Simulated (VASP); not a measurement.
# BaMgCl2O5 (Immm) in VASP: single point with r2SCAN

Aim: the single point of BaMgCl2O5 with r2SCAN.

Everything below comes from runs of VASP 6.6.1. Logs are shortened: lines on timing, memory, paths and dates and some standing lists are left out, and cuts for length are marked.

## Step 1: The cell of the first run

It takes space group Immm (No. 71, orthorhombic). Conventional cell: a = 3.768 Å, b = 5.770 Å, c = 11.337 Å, α = 90.00°, β = 90.00°, γ = 90.00°. Within 3.9 Å of Ba (site symmetry mmm) lie 10 O at 2.88 to 2.94 Å and 4 Mg at 3.45 Å and 8 Cl at 3.69 to 3.86 Å and 2 Ba at 3.77 Å. Within 2.5 Å of Mg (site symmetry mmm) lie 6 O at 1.88 to 2.18 Å. Cl (site symmetry mm2) has 7 O at 2.26 to 2.42 Å and 2 Mg at 2.97 Å within 3.0 Å. Within 3.1 Å of O (site symmetry m) lie 1 Mg at 2.18 Å and 3 Cl at 2.26 to 2.42 Å and 6 O at 2.77 to 3.00 Å and 2 Ba at 2.94 Å. Within 2.5 Å of O (site symmetry mmm) lie 2 Mg at 1.88 Å and 2 Cl at 2.30 Å.

## Step 2: Single point, r2SCAN

POSCAR

```
BaMgCl2O5
1.0
    0.0000000000      5.7695090000      0.0000000000
    3.7681080000      0.0000000000      0.0000000000
    1.8840540000      2.8847550000     -5.6686400000
Ba Mg Cl O
1 1 2 5
Direct
    0.0000000000      0.0000000000      0.0000000000
    0.5000000000      0.5000000000      0.0000000000
    0.7029000000      0.2029000000      0.5942000000
    0.2971000000      0.7971000000      0.4058000000
    0.1120000000      0.3520000000      0.2960000000
    0.5920000000      0.3520000000      0.2960000000
    0.8880000000      0.6480000000      0.7040000000
    0.4080000000      0.6480000000      0.7040000000
    0.5000000000      0.0000000000      0.0000000000
```

INCAR.step1

```
PREC = Accurate ; ENCUT = 520
ISMEAR = -1 ; SIGMA = 0.1
LREAL = F ; LASPH = T
NELM = 80 ; NBANDS = 38
GGA = PE ; ALGO = Normal
EDIFF = 1E-4 ; LWAVE = T
LCHARG = F
```

INCAR.step2

```
PREC = Accurate ; ENCUT = 520
EDIFF = 1E-6 ; ISMEAR = -1
SIGMA = 0.1 ; LREAL = F
LASPH = T ; NELM = 80
ALGO = Normal ; ISIF = 2
LWAVE = F ; LCHARG = F
METAGGA = R2SCAN ; LMIXTAU = T
NBANDS = 38 ; ISTART = 1
```

KPOINTS

```
regular mesh
0
Gamma
  7 7 7
```

Potentials or basis: VASP PAW PBE potentials, release 64 (Ba_sv, Mg, Cl, O).

Started as:

```console
$ cat potpaw_PBE.64/Ba_sv/POTCAR potpaw_PBE.64/Mg/POTCAR potpaw_PBE.64/Cl/POTCAR potpaw_PBE.64/O/POTCAR > POTCAR
$ cp INCAR.step1 INCAR
$ mpirun -np 1 vasp_std > vasp.out
$ cp INCAR.step2 INCAR
$ mpirun -np 1 vasp_std > vasp.out
```

OUTCAR:

```text
PREC = Accurate
   ENCUT = 520
   EDIFF = 1E-6
   ISMEAR = -1
   LREAL = F
   LASPH = T
   NELM = 80
   ISIF = 2
   METAGGA = R2SCAN
   ISTART = 1

 ion  position               nearest neighbor table
   1  0.000  0.000  0.000-   9 2.88   9 2.88   6 2.94   8 2.94   6 2.94   8 2.94   5 2.94   7 2.94
                             7 2.94   5 2.94   2 3.45   2 3.45   2 3.45   2 3.45   3 3.69   4 3.69
   2  0.500  0.500  0.000-   9 1.88   9 1.88   5 2.18   7 2.18   6 2.18   8 2.18   3 2.97   3 2.97
                             4 2.97   4 2.97   1 3.45   1 3.45   1 3.45   1 3.45
   3  0.703  0.203  0.594-   5 2.26   6 2.26   9 2.30   2 2.97   2 2.97   1 3.69   1 3.69
   4  0.297  0.797  0.406-   7 2.26   8 2.26   9 2.30   2 2.97   2 2.97   1 3.69   1 3.69
   5  0.112  0.352  0.296-   2 2.18   3 2.26   1 2.94   1 2.94
   6  0.592  0.352  0.296-   2 2.18   3 2.26   1 2.94   1 2.94
   7  0.888  0.648  0.704-   2 2.18   4 2.26   1 2.94   1 2.94
   8  0.408  0.648  0.704-   2 2.18   4 2.26   1 2.94   1 2.94
   9  0.500  0.000  0.000-   2 1.88   2 1.88   4 2.30   3 2.30   1 2.88   1 2.88

  LATTYP: Found a body centered orthorhombic cell.
 ALAT       =     3.7681080000
 B/A-ratio  =     1.5311421541
 C/A-ratio  =     3.0087460338

  Lattice vectors:

 A1 = (  -1.8840540000,   2.8847540000,   5.6686400000)
 A2 = (   1.8840540000,  -2.8847550000,   5.6686400000)
 A3 = (   1.8840540000,   2.8847550000,  -5.6686400000)

Analysis of symmetry for initial positions (statically):
=====================================================================
 Subroutine PRICEL returns:
 Original cell was already a primitive cell.

 Routine SETGRP: Setting up the symmetry group for a
 body centered orthorhombic supercell.

 Subroutine GETGRP returns: Found  8 space group operations
 (whereof  8 operations were pure point group operations)
 out of a pool of  8 trial point group operations.

The static configuration has the point symmetry D_2h.

Analysis of symmetry for dynamics (positions and initial velocities):
=====================================================================
 Subroutine PRICEL returns:
 Original cell was already a primitive cell.

 Routine SETGRP: Setting up the symmetry group for a
 body centered orthorhombic supercell.

 Subroutine GETGRP returns: Found  8 space group operations
 (whereof  8 operations were pure point group operations)
 out of a pool of  8 trial point group operations.

The dynamic configuration has the point symmetry D_2h.

 Subroutine INISYM returns: Found  8 space group operations
 (whereof  8 operations are pure point group operations),
 and found     1 'primitive' translations

----------------------------------------------------------------------------------------

                                     Primitive cell

  volume of cell :     123.2370

  direct lattice vectors                    reciprocal lattice vectors
     0.000000000  5.769509000  0.000000000     0.000000000  0.173324974  0.088204593
     3.768108000  0.000000000  0.000000000     0.265385175  0.000000000  0.088204578
     1.884054000  2.884755000 -5.668640000     0.000000000  0.000000000 -0.176409156

  length of vectors
     5.769509000  3.768108000  6.633622716     0.194477755  0.279659326  0.176409156

  position of ions in fractional coordinates (direct lattice)
     0.000000000  0.000000000  0.000000000
     0.500000000  0.500000000  0.000000000
     0.702900000  0.202900000  0.594200000
     0.297100000  0.797100000  0.405800000
     0.112000000  0.352000000  0.296000000
     0.592000000  0.352000000  0.296000000
     0.888000000  0.648000000  0.704000000
     0.408000000  0.648000000  0.704000000
     0.500000000  0.000000000  0.000000000

  ion indices of the primitive-cell ions
   primitive index   ion index
                 1           1
                 2           2
                 3           3
                 4           4
                 5           5
                 6           6
                 7           7
                 8           8
                 9           9

----------------------------------------------------------------------------------------

 KPOINTS: regular mesh

Automatic generation of k-mesh.
 Grid dimensions read from file:
 generate k-points for:    7    7    7

 Generating k-lattice:

  Cartesian coordinates                     Fractional coordinates (reciprocal lattice)
     0.000000000  0.024760711  0.012600656     0.142857143  0.000000000  0.000000000
     0.037912168  0.000000000  0.012600654     0.000000000  0.142857143  0.000000000
     0.000000000  0.000000000 -0.025201308     0.000000000  0.000000000  0.142857143

  Length of vectors
     0.027782536  0.039951332  0.025201308

  Shift w.r.t. Gamma in fractional coordinates (k-lattice)
     0.000000000  0.000000000  0.000000000

 Subroutine IBZKPT returns following result:
 ===========================================

 Found     64 irreducible k-points:

 Following reciprocal coordinates:
            Coordinates               Weight
  0.000000  0.000000  0.000000      1.000000
  0.142857  0.000000  0.000000      4.000000
  0.285714  0.000000  0.000000      4.000000
  0.428571  0.000000  0.000000      4.000000
  0.000000  0.142857  0.000000      4.000000
  0.142857  0.142857  0.000000      8.000000
[... 16 lines left out ...]
 -0.428571  0.428571  0.000000      4.000000
 -0.285714  0.428571  0.000000      8.000000
 [... further k-points ...]
   k-points           NKPTS =     64   k-points in BZ     NKDIM =     64   number of bands    NBANDS=     38
   number of dos      NEDOS =    301   number of ions     NIONS =      9
   total plane-waves  NPLWV =  67200
   dimension x,y,z NGX =    48 NGY =   28 NGZ =   50
   dimension x,y,z NGXF=    96 NGYF=   56 NGZF=  100
   ions per type =               1   1   2   5
   NGX,Y,Z   is equivalent  to a cutoff of  13.83, 12.35, 12.53 a.u.
   NGXF,Y,Z  is equivalent  to a cutoff of  27.66, 24.71, 25.06 a.u.
 SYSTEM =  unknown system
   PREC   = accura    normal or accurate (medium, high low for compatibility)
   ISTART =      1    job   : 0-new  1-cont  2-samecut
   ICHARG =      0    charge: 1-file 2-atom 10-const
   ISPIN  =      1    spin polarized calculation?
   LNONCOLLINEAR =      F non collinear calculations
   LSORBIT =      F    spin-orbit coupling
   LASPH  =      T    aspherical Exc in radial PAW
   ENCUT  =  520.0 eV  38.22 Ry    6.18 a.u.  10.73  7.01 12.33*2*pi/ulx,y,z
   NELM   =     80;   NELMIN=  2; NELMDL=  0     # of ELM steps
   EDIFF  = 0.1E-05   stopping-criterion for ELM
   LREAL  =      F    real-space projection
   EDIFFG = 0.1E-04   stopping-criterion for IOM
   NSW    =      0    number of steps for IOM
   IBRION =     -1    ionic relax: 0-MD 1-quasi-New 2-CG
   NFREE  =      0    steps in history (QN), initial steepest desc. (CG)
   ISIF   =      2    stress and relaxation
   ISYM   =      2    0-nonsym 1-usesym 2-fastsym
   POTIM  = 0.5000    time-step for ionic-motion
   TEBEG  =    0.0;   TEEND  =   0.0 temperature during run
   PSTRESS=    0.0 pullay stress
   NELECT =      56.0000    total number of electrons
   NUPDOWN=      -1.0000    fix difference up-down
   EMIN   =  10.00;   EMAX   =-10.00  energy-range for DOS
   EFERMI =   0.00;   METHOD = LEGACY
   ISMEAR =    -1;   SIGMA  =   0.10  broadening in eV -4-tet -1-fermi 0-gaus
   EFERMI_NEDOS =   21; number of points for ismear=-14 and -15
   IALGO  =     38    algorithm
   IMIX   =      4    mixing-type and parameters
     AMIX     =   0.40;   BMIX     =  1.00
     AMIX_MAG =   1.60;   BMIX_MAG =  1.00
  volume/ion in A,a.u.               =      13.69        92.40
  Fermi-wavevector in a.u.,A,eV,Ry     =   1.258608  2.378424 21.552908  1.584094
  Thomas-Fermi vector in A             =   2.392209
   LORBIT       =      0    0 simple, 1 ext, 2 COOP (PROOUT), +10 PAW based schemes
   METAGGA = R2SCAN    functional components
   LHFCALC =     F    Hartree Fock is set to
   AEXX    =    0.0000 exact exchange contribution
   IVDW    =     0    specifies the selected vdW correction
   LEPSILON=     F    determine dielectric tensor
   LRPA    =     F    only Hartree local field effects (RPA)
 non-spin polarized calculation
  energy-cutoff  :      520.00
  volume of cell :      123.24
 maximum number of plane-waves:      3341
 NGX is ok and might be reduce to    48

 number of electron      56.0000008 magnetization

 Free energy of the ion-electron system (eV)
  ---------------------------------------------------
  ext. energy  EPLUGINS =         0.00000000
  ---------------------------------------------------
  free energy    TOTEN  =       -75.32151037 eV

  energy without entropy =      -75.04662812  energy(sigma->0) =      -75.18406925

 E-fermi :   2.8247     XC(G=0): -10.9765

 val. band max:        2.8185721421   @ k =  -0.4286   0.0000   0.1429
 cond. band min:       2.8271357032   @ k =  -0.2857   0.0000   0.2857
 fundamental gap:      0.0085635611
 Fermi energy:         2.8247007476

 k-point     1 :       0.0000    0.0000    0.0000
  band No.  band energies     occupation
      1     -24.1743      2.00000
      2     -16.9809      2.00000
      3     -15.3711      2.00000
      4     -15.2118      2.00000
      5     -14.9676      2.00000
      6     -14.6970      2.00000
[... 30 lines left out ...]
     37      10.4426      0.00000
     38      11.1758      0.00000

 k-point     2 :       0.1429    0.0000    0.0000
  band No.  band energies     occupation
      1     -24.1729      2.00000
      2     -16.9497      2.00000
      3     -15.4935      2.00000
      4     -15.1881      2.00000
      5     -15.0399      2.00000
      6     -14.6880      2.00000
[... 30 lines left out ...]
     37      10.5382      0.00000
     38      11.1852      0.00000

 k-point     3 :       0.2857    0.0000    0.0000
  band No.  band energies     occupation
      1     -24.1699      2.00000
      2     -16.8599      2.00000
      3     -15.7625      2.00000
      4     -15.2980      2.00000
      5     -14.9610      2.00000
      6     -14.6904      2.00000
[... 30 lines left out ...]
     37      11.1033      0.00000
     38      11.2062      0.00000

 k-point     4 :       0.4286    0.0000    0.0000
  band No.  band energies     occupation
      1     -24.1675      2.00000
      2     -16.7494      2.00000
      3     -16.0108      2.00000
      4     -15.3652      2.00000
      5     -14.8475      2.00000
      6     -14.7285      2.00000
[... 30 lines left out ...]
     37      11.2263      0.00000
     38      11.9921      0.00000
[... 703 lines left out ...]
      4     -15.2572      2.00000
      5     -15.1069      2.00000
      6     -14.9191      2.00000
[... 30 lines left out ...]
     37      11.8108      0.00000
     38      12.8655      0.00000

 k-point    23 :      -0.4286    0.4286    0.0000
  band No.  band energies     occupation
      1     -24.0521      2.00000
      2     -16.1625      2.00000
      3     -15.3413      2.00000
      4     -15.3272      2.00000
      5     -15.0290      2.00000
      6     -15.0216      2.00000
[... 30 lines left out ...]
     37      11.8360      0.00000
     38      12.8703      0.00000

 k-point    24 :      -0.2857    0.4286    0.0000
  band No.  band energies     occupation
      1     -24.0537      2.00000
      2     -16.2027      2.00000
      3     -15.4421      2.00000
      4     -15.2750      2.00000
      5     -14.9711      2.00000
      6     -14.8690      2.00000
[... 30 lines left out ...]
     37      11.3628      0.00000
     38      12.4535      0.00000

 [... further k-points ...]

------------------------ aborting loop because EDIFF is reached ----------------------------------------

  FORCE on cell =-STRESS in cart. coord.  units (eV):
  Direction    XX          YY          ZZ          XY          YZ          ZX
  --------------------------------------------------------------------------------------
  -------------------------------------------------------------------------------------
  Total        6.0065411     -0.2934118     -6.7484346     -0.0000000      0.0000006      0.0000000
  in kB       78.0897367     -3.8145837    -87.7349340     -0.0000000      0.0000077      0.0000000
  external PRESSURE =      -4.4865937 kB  Pullay stress =       0.0000000 kB

 VOLUME and BASIS-vectors are now :
 -----------------------------------------------------------------------------
  energy-cutoff  :      520.00
  volume of cell :      123.24
      direct lattice vectors                 reciprocal lattice vectors
     0.000000000  5.769509000  0.000000000     0.000000000  0.173324974  0.088204593
     3.768108000  0.000000000  0.000000000     0.265385175  0.000000000  0.088204578
     1.884054000  2.884755000 -5.668640000     0.000000000  0.000000000 -0.176409156

 POSITION                                       TOTAL-FORCE (eV/Angst)
 -----------------------------------------------------------------------------------
      0.00000      0.00000      0.00000        -0.000000      0.000000      0.000000
      1.88405      2.88475      0.00000        -0.000000     -0.000000      0.000000
      1.88405      5.76951     -3.36831         0.000000     -0.000000      0.842931
      3.76811      2.88475     -2.30033        -0.000000      0.000000     -0.842931
      1.88405      1.50007     -1.67792        -0.000000     -0.550241      0.488764
      1.88405      4.26944     -1.67792        -0.000000      0.550241      0.488764
      3.76811      7.15419     -3.99072         0.000000      0.550241     -0.488764
      3.76811      4.38483     -3.99072         0.000000     -0.550241     -0.488764
      0.00000      2.88475      0.00000         0.000000     -0.000000      0.000000
 -----------------------------------------------------------------------------------
    total drift:                                0.000000      0.000000     -0.000000

  FREE ENERGIE OF THE ION-ELECTRON SYSTEM (eV)
  ---------------------------------------------------
  free  energy   TOTEN  =       -75.3215103668 eV

  energy  without entropy=      -75.0466281236  energy(sigma->0) =      -75.18406925
```

Run time: 15 min. Hardware: 1 thread of Intel Xeon 8481C, shared host; peak memory 0.47 GiB.

Results:

* Free energy: -75.3215 eV
* Pressure: -0.4 GPa
* Largest force: 0.843 eV/Å
* Band gap on the k mesh: zero (bands 28 and 29 overlap by 0.37 eV)

Forces in eV/Å, atoms in the order of the input:
```
Ba   0.000  0.000  0.000
Mg   0.000  0.000  0.000
Cl   0.000  0.000  0.843
Cl   0.000  0.000 -0.843
O    0.000 -0.550  0.489
O    0.000  0.550  0.489
O    0.000  0.550 -0.489
O    0.000 -0.550 -0.489
O    0.000  0.000  0.000
```

Caveat: the stress differs along the axes, from -9 to 8 GPa; the PAW data sets were made with another functional, which shifts forces and pressure a little; spin-orbit coupling is left out, which moves the levels of the heavy elements.
